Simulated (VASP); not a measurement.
# InP (gw) (Imm2) in VASP: further runs, part 2 of 2

VASP 6.6.1. The steps go on from the part before.

### 3 Single point, PBEsol

Contents of INCAR:

```
ALGO = Normal
EDIFF = 1E-6
ENCUT = 500
GGA = PS
GGA_COMPAT = F
ISIF = 2
ISMEAR = 0
LASPH = T
LCHARG = F
LREAL = F
LWAVE = F
NBANDS = 16
NELM = 120
PREC = Accurate
SIGMA = 0.01
```

Contents of KPOINTS:

```
k-points
0
Gamma
  4 4 4
```

Contents of POSCAR:

```
InP
1.0
   -0.0247820923      2.9437979094      2.9685800016
    2.9437979094     -0.0247820923      2.9685800016
    2.9190158171      2.9190158171      0.0000000000
In P
1 1
Direct
   -0.0013599379     -0.0013599379      0.0013599379
    0.2513599379      0.2513599379      0.2486400621
```

Potentials or basis: VASP PAW PBE potentials, release 64 (In_d, P).

Started as:

```
$ cat potpaw_PBE.64/In_d/POTCAR potpaw_PBE.64/P/POTCAR > POTCAR
$ mpirun -np 1 vasp_std > vasp.out
```

OUTCAR:

```text
EDIFF = 1E-6
   ENCUT = 500
   GGA = PS
   ISIF = 2
   ISMEAR = 0
   LASPH = T
   LREAL = F
   NELM = 120
   PREC = Accurate

 ion  position               nearest neighbor table
   1  0.999  0.999  0.001-   2 2.55   2 2.55   2 2.56   2 2.56
   2  0.251  0.251  0.249-   1 2.55   1 2.55   1 2.56   1 2.56

  LATTYP: Found a body centered orthorhombic cell.
 ALAT       =     4.1281117573
 B/A-ratio  =     1.0169797588
 C/A-ratio  =     1.4382265676

  Lattice vectors:

 A1 = (   0.0247820923,  -2.9437979094,  -2.9685800016)
 A2 = (  -0.0247820923,   2.9437979094,  -2.9685800016)
 A3 = (   2.9437979094,  -0.0247820923,   2.9685800016)

Analysis of symmetry for initial positions (statically):
=====================================================================
 Subroutine PRICEL returns:
 Original cell was already a primitive cell.

 Routine SETGRP: Setting up the symmetry group for a
 body centered orthorhombic supercell.

 Subroutine GETGRP returns: Found  4 space group operations
 (whereof  4 operations were pure point group operations)
 out of a pool of  8 trial point group operations.

The static configuration has the point symmetry C_2v.

Analysis of symmetry for dynamics (positions and initial velocities):
=====================================================================
 Subroutine PRICEL returns:
 Original cell was already a primitive cell.

 Routine SETGRP: Setting up the symmetry group for a
 body centered orthorhombic supercell.

 Subroutine GETGRP returns: Found  4 space group operations
 (whereof  4 operations were pure point group operations)
 out of a pool of  8 trial point group operations.

The dynamic configuration has the point symmetry C_2v.

 Subroutine INISYM returns: Found  4 space group operations
 (whereof  4 operations are pure point group operations),
 and found     1 'primitive' translations

----------------------------------------------------------------------------------------
[... 104 lines left out ...]
   IMIX   =      4    mixing-type and parameters
     AMIX     =   0.40;   BMIX     =  1.00
     AMIX_MAG =   1.60;   BMIX_MAG =  1.00
  volume/ion in A,a.u.               =      25.72       173.59
  Fermi-wavevector in a.u.,A,eV,Ry     =   1.153571  2.179933 18.105629  1.330726
  Thomas-Fermi vector in A             =   2.290214
   LORBIT       =      0    0 simple, 1 ext, 2 COOP (PROOUT), +10 PAW based schemes
   GGA     = PS    functional components
   LHFCALC =     F    Hartree Fock is set to
   AEXX    =    0.0000 exact exchange contribution
   IVDW    =     0    specifies the selected vdW correction
   LEPSILON=     F    determine dielectric tensor
   LRPA    =     F    only Hartree local field effects (RPA)
 non-spin polarized calculation
 Gauss-broadening in eV      SIGMA  =   0.01
  energy-cutoff  :      500.00
  volume of cell :       51.45
 maximum number of plane-waves:      1317
   NGX = 15   NGY = 15   NGZ = 15

 number of electron      17.9999999 magnetization

 Free energy of the ion-electron system (eV)
  ---------------------------------------------------
  ext. energy  EPLUGINS =         0.00000000
  ---------------------------------------------------
  free energy    TOTEN  =        -9.03588596 eV

  energy without entropy =       -9.03588596  energy(sigma->0) =       -9.03588596

 E-fermi :   5.0565     XC(G=0):  -9.3652

 val. band max:        4.9710218852   @ k =   0.0000   0.0000   0.0000
 cond. band min:       5.3777567215   @ k =   0.0000   0.0000   0.0000
 fundamental gap:      0.4067348364
 Fermi energy:         5.0565137973

 k-point     1 :       0.0000    0.0000    0.0000
  band No.  band energies     occupation
      1      -9.2579      2.00000
      2      -9.2545      2.00000
      3      -9.2536      2.00000
      4      -9.1143      2.00000
      5      -9.1135      2.00000
      6      -6.5026      2.00000
[... 319 lines left out ...]
      3      -9.1653      2.00000
      4      -9.1347      2.00000
      5      -9.0979      2.00000
      6      -4.0920      2.00000
[... 8 lines left out ...]
     15      16.1049      0.00000
     16      16.7518      0.00000

------------------------ aborting loop because EDIFF is reached ----------------------------------------

  FORCE on cell =-STRESS in cart. coord.  units (eV):
  Direction    XX          YY          ZZ          XY          YZ          ZX
  --------------------------------------------------------------------------------------
  -------------------------------------------------------------------------------------
  Total       -0.1812911     -0.1812911     -0.3028552      0.2296919      0.0000000      0.0000000
  in kB       -5.6457701     -5.6457701     -9.4315195      7.1530659      0.0000000      0.0000000
  external PRESSURE =      -6.9076866 kB  Pullay stress =       0.0000000 kB

 VOLUME and BASIS-vectors are now :
 -----------------------------------------------------------------------------
  energy-cutoff  :      500.00
  volume of cell :       51.45
      direct lattice vectors                 reciprocal lattice vectors
    -0.024782092  2.943797909  2.968580002    -0.168430697  0.168430697  0.168430697
     2.943797909 -0.024782092  2.968580002     0.168430697 -0.168430697  0.168430697
     2.919015817  2.919015817  0.000000000     0.171290610  0.171290610 -0.168430697

 POSITION                                       TOTAL-FORCE (eV/Angst)
 -----------------------------------------------------------------------------------
      2.91902      2.91902      5.92909         0.000000      0.000000      0.003820
      1.45951      1.45951      1.49236        -0.000000     -0.000000     -0.003820
 -----------------------------------------------------------------------------------
    total drift:                                0.000000      0.000000     -0.000279

  FREE ENERGIE OF THE ION-ELECTRON SYSTEM (eV)
  ---------------------------------------------------
  free  energy   TOTEN  =        -9.0358859562 eV

  energy  without entropy=       -9.0358859562  energy(sigma->0) =       -9.03588596
```

Run time: 11 s. Hardware: 1 thread of AMD EPYC 7R43 (Zen 3), shared host; peak memory 0.13 GiB.

Results:

| Quantity | Value |
| --- | --- |
| Free energy | -9.0359 eV |
| Pressure | -0.7 GPa |
| Largest force | 0.004 eV/Å |
| Band gap on the k mesh | 0.41 eV, direct |

Forces in eV/Å, atoms in the order of the input:
```
In   0.000  0.000  0.004
P    0.000  0.000 -0.004
```

Stress tensor (GPa, compression positive):
```
-0.56  0.72  0.00
 0.72 -0.56  0.00
 0.00  0.00 -0.94
```

Levels at points of the mesh, in eV from the valence-band top:
| k point | band 5 | band 6 | band 7 | band 8 | band 9 | band 10 | band 11 | band 12 | band 13 | band 14 |
| --- | --- | --- | --- | --- | --- | --- | --- | --- | --- | --- |
| (0.00, 0.00, 0.00) | -14.08 | -11.47 | -0.11 | -0.10 | 0.00 | 0.41 | 3.82 | 3.93 | 4.00 | 8.16 |
| (0.50, 0.00, 0.00) | -14.07 | -9.82 | -5.80 | -1.05 | -0.94 | 1.32 | 4.63 | 4.72 | 6.82 | 9.12 |
| (0.50, 0.50, 0.00) | -14.05 | -9.17 | -5.85 | -2.42 | -2.24 | 1.57 | 2.16 | 8.84 | 9.28 | 9.31 |
| (0.00, 0.00, 0.50) | -14.07 | -9.76 | -5.76 | -1.06 | -1.06 | 1.19 | 4.58 | 4.61 | 6.81 | 9.14 |
| (0.50, 0.00, 0.50) | -14.05 | -9.14 | -5.80 | -2.38 | -2.37 | 1.55 | 2.05 | 8.87 | 9.25 | 9.36 |

Caveat: the k points lie up to 0.46 Å⁻¹ apart; the PAW data sets were made with another functional, which shifts forces and pressure a little; spin-orbit coupling is left out, which moves the levels of the heavy elements.
